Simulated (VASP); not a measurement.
# WCl (P4/nmm) in VASP: single point with PBE

Aim: the single point of WCl with PBE.

Everything below comes from runs of VASP 6.6.1. Logs are shortened: lines on timing, memory, paths and dates and some standing lists are left out, and cuts for length are marked.

## (1) The cell of the first run

Symmetry: P4/nmm, No. 129, tetragonal system. Conventional cell: a = 2.955 Å, b = 2.955 Å, c = 8.757 Å, α = 90.00°, β = 90.00°, γ = 90.00°. W (site symmetry 4mm) has 5 Cl at 2.67 to 3.51 Å and 8 W at 2.79 to 2.96 Å within 3.6 Å. Cl (site symmetry 4mm) has 5 W at 2.67 to 3.51 Å and 4 Cl at 2.96 Å within 3.6 Å.

## (2) Single point, PBE

File INCAR:

```
  ALGO = Normal
  EDIFF = 1E-6
  ENCUT = 500
  GGA = PE
  GGA_COMPAT = F
  ISIF = 2
  ISMEAR = 0
  LASPH = T
  LCHARG = F
  LREAL = F
  LWAVE = F
  NBANDS = 29
  NELM = 120
  PREC = Accurate
  SIGMA = 0.2
```

File KPOINTS:

```
k-points
0
Gamma
  6 6 3
```

File POSCAR:

```
WCl
1.0
    2.9552529096      0.0000000000      0.0000000000
    0.0000000000      2.9552529096      0.0000000000
    0.0000000000      0.0000000000      8.7569813792
W Cl
2 2
Direct
    0.0000000000      0.5000000000      0.8944761535
    0.5000000000      0.0000000000      0.1055238465
    0.5000000000      0.0000000000      0.7045944615
    0.0000000000      0.5000000000      0.2954055385
```

Potentials or basis: VASP PAW PBE potentials, release 64 (W_sv, Cl).

On the command line:

```sh
$ cat potpaw_PBE.64/W_sv/POTCAR potpaw_PBE.64/Cl/POTCAR > POTCAR
$ mpirun -np 1 vasp_std > vasp.out
```

OUTCAR:

```text
EDIFF = 1E-6
   ENCUT = 500
   GGA = PE
   ISIF = 2
   ISMEAR = 0
   LASPH = T
   LREAL = F
   NELM = 120
   PREC = Accurate

 ion  position               nearest neighbor table
   1  0.000  0.500  0.894-   3 2.67   3 2.67   3 2.67   3 2.67   2 2.79   2 2.79   2 2.79   2 2.79

   2  0.500  0.000  0.106-   4 2.67   4 2.67   4 2.67   4 2.67   1 2.79   1 2.79   1 2.79   1 2.79

   3  0.500  0.000  0.705-   1 2.67   1 2.67   1 2.67   1 2.67
   4  0.000  0.500  0.295-   2 2.67   2 2.67   2 2.67   2 2.67

  LATTYP: Found a simple tetragonal cell.
 ALAT       =     2.9552529096
 C/A-ratio  =     2.9631918645

  Lattice vectors:

 A1 = (   2.9552529096,   0.0000000000,   0.0000000000)
 A2 = (   0.0000000000,   2.9552529096,   0.0000000000)
 A3 = (   0.0000000000,   0.0000000000,   8.7569813792)

Analysis of symmetry for initial positions (statically):
=====================================================================
 Subroutine PRICEL returns:
 Original cell was already a primitive cell.

 Routine SETGRP: Setting up the symmetry group for a
 simple tetragonal supercell.

 Subroutine GETGRP returns: Found 16 space group operations
 (whereof  8 operations were pure point group operations)
 out of a pool of 16 trial point group operations.

The static configuration has the point symmetry D_2d.
 The point group associated with its full space group is D_4h.

Analysis of symmetry for dynamics (positions and initial velocities):
=====================================================================
 Subroutine PRICEL returns:
 Original cell was already a primitive cell.

 Routine SETGRP: Setting up the symmetry group for a
 simple tetragonal supercell.

 Subroutine GETGRP returns: Found 16 space group operations
 (whereof  8 operations were pure point group operations)
 out of a pool of 16 trial point group operations.

The dynamic configuration has the point symmetry D_2d.
 The point group associated with its full space group is D_4h.

 Subroutine INISYM returns: Found 16 space group operations
 (whereof  8 operations are pure point group operations),
 and found     1 'primitive' translations

----------------------------------------------------------------------------------------

                                     Primitive cell

[... 85 lines left out ...]
   LSORBIT =      F    spin-orbit coupling
   LASPH  =      T    aspherical Exc in radial PAW
   ENCUT  =  500.0 eV  36.75 Ry    6.06 a.u.   5.39  5.39 15.97*2*pi/ulx,y,z
   NELM   =    120;   NELMIN=  2; NELMDL= -5     # of ELM steps
   EDIFF  = 0.1E-05   stopping-criterion for ELM
   LREAL  =      F    real-space projection
   EDIFFG = 0.1E-04   stopping-criterion for IOM
   NSW    =      0    number of steps for IOM
   IBRION =     -1    ionic relax: 0-MD 1-quasi-New 2-CG
   NFREE  =      0    steps in history (QN), initial steepest desc. (CG)
   ISIF   =      2    stress and relaxation
   ISYM   =      2    0-nonsym 1-usesym 2-fastsym
   POTIM  = 0.5000    time-step for ionic-motion
   TEBEG  =    0.0;   TEEND  =   0.0 temperature during run
   PSTRESS=    0.0 pullay stress
   NELECT =      42.0000    total number of electrons
   NUPDOWN=      -1.0000    fix difference up-down
   EMIN   =  10.00;   EMAX   =-10.00  energy-range for DOS
   EFERMI =   0.00;   METHOD = LEGACY
   ISMEAR =     0;   SIGMA  =   0.20  broadening in eV -4-tet -1-fermi 0-gaus
   EFERMI_NEDOS =   21; number of points for ismear=-14 and -15
   IALGO  =     38    algorithm
   IMIX   =      4    mixing-type and parameters
     AMIX     =   0.40;   BMIX     =  1.00
     AMIX_MAG =   1.60;   BMIX_MAG =  1.00
  volume/ion in A,a.u.               =      19.12       129.03
  Fermi-wavevector in a.u.,A,eV,Ry     =   1.340633  2.533430 24.453721  1.797298
  Thomas-Fermi vector in A             =   2.468931
   LORBIT       =      0    0 simple, 1 ext, 2 COOP (PROOUT), +10 PAW based schemes
   GGA     = PE    functional components
   LHFCALC =     F    Hartree Fock is set to
   AEXX    =    0.0000 exact exchange contribution
   IVDW    =     0    specifies the selected vdW correction
   LEPSILON=     F    determine dielectric tensor
   LRPA    =     F    only Hartree local field effects (RPA)
 non-spin polarized calculation
 Gauss-broadening in eV      SIGMA  =   0.20
  energy-cutoff  :      500.00
  volume of cell :       76.48
 maximum number of plane-waves:      1961
 NGX is ok and might be reduce to    24

 number of electron      42.0000001 magnetization

 Free energy of the ion-electron system (eV)
  ---------------------------------------------------
  ext. energy  EPLUGINS =         0.00000000
  ---------------------------------------------------
  free energy    TOTEN  =       -29.13826335 eV

  energy without entropy =      -29.07748727  energy(sigma->0) =      -29.10787531

 E-fermi :   7.4082     XC(G=0): -10.8456

 val. band max:        7.4069564015   @ k =   0.1667   0.0000   0.3333
 cond. band min:       7.4095791742   @ k =   0.3333   0.3333   0.0000
 fundamental gap:      0.0026227727
 Fermi energy:         7.4082244162

 k-point     1 :       0.0000    0.0000    0.0000
  band No.  band energies     occupation
      1     -66.8496      2.00000
      2     -66.7593      2.00000
      3     -31.3335      2.00000
      4     -30.9371      2.00000
      5     -30.9371      2.00000
      6     -30.7991      2.00000
[... 629 lines left out ...]
     28      12.0454      0.00000
     29      13.1373      0.00000

------------------------ aborting loop because EDIFF is reached ----------------------------------------

  FORCE on cell =-STRESS in cart. coord.  units (eV):
  Direction    XX          YY          ZZ          XY          YZ          ZX
  --------------------------------------------------------------------------------------
  -------------------------------------------------------------------------------------
  Total        0.1105243      0.1105243      0.2727464      0.0000000      0.0000000      0.0000000
  in kB        2.3153928      2.3153928      5.7138104      0.0000000      0.0000000      0.0000000
  external PRESSURE =       3.4481986 kB  Pullay stress =       0.0000000 kB

 VOLUME and BASIS-vectors are now :
 -----------------------------------------------------------------------------
  energy-cutoff  :      500.00
  volume of cell :       76.48
      direct lattice vectors                 reciprocal lattice vectors
     2.955252910  0.000000000  0.000000000     0.338380514  0.000000000  0.000000000
     0.000000000  2.955252910  0.000000000     0.000000000  0.338380514  0.000000000
     0.000000000  0.000000000  8.756981379     0.000000000  0.000000000  0.114194602

 POSITION                                       TOTAL-FORCE (eV/Angst)
 -----------------------------------------------------------------------------------
      0.00000      1.47763      7.83291         0.000000      0.000000      0.020338
      1.47763      0.00000      0.92407        -0.000000      0.000000     -0.020338
      1.47763      0.00000      6.17012         0.000000      0.000000     -0.032068
      0.00000      1.47763      2.58686         0.000000      0.000000      0.032068
 -----------------------------------------------------------------------------------
    total drift:                                0.000000      0.000000      0.000000

  FREE ENERGIE OF THE ION-ELECTRON SYSTEM (eV)
  ---------------------------------------------------
  free  energy   TOTEN  =       -29.1382633459 eV

  energy  without entropy=      -29.0774872737  energy(sigma->0) =      -29.10787531
```

stdout:

```text
POSCAR found type information on POSCAR W Cl
 POSCAR found :  2 types and       4 ions
 scaLAPACK will be used
 LDA part: xc-table for (Slater+PW92), standard interpolation
 POSCAR, INCAR and KPOINTS ok, starting setup
 FFT: planning ... GRIDC
 FFT: planning ... GRID_SOFT
 FFT: planning ... GRID
 WAVECAR not read
 entering main loop
```

Wall time 51 s (1 thread of Intel Xeon 8481C, shared host); peak memory 0.19 GiB.

Results:

```yaml
Free_energy: -29.1383 eV
Pressure: 0.3 GPa
Largest_force: 0.032 eV/Å
Band_gap_on_the_k_mesh: zero (bands 21 and 22 overlap by 2.01 eV)
```

Forces on the atoms (eV/Å):
```
W    0.000  0.000  0.020
W    0.000  0.000 -0.020
Cl   0.000  0.000 -0.032
Cl   0.000  0.000  0.032
```

Stress tensor (GPa, compression positive):
```
0.23 0.00 0.00
0.00 0.23 0.00
0.00 0.00 0.57
```

Caveat: spin-orbit coupling is left out, which moves the levels of the heavy elements; this functional lacks dispersion, which binds layers or chains, so the pressure and a relaxed spacing across them are unreliable.
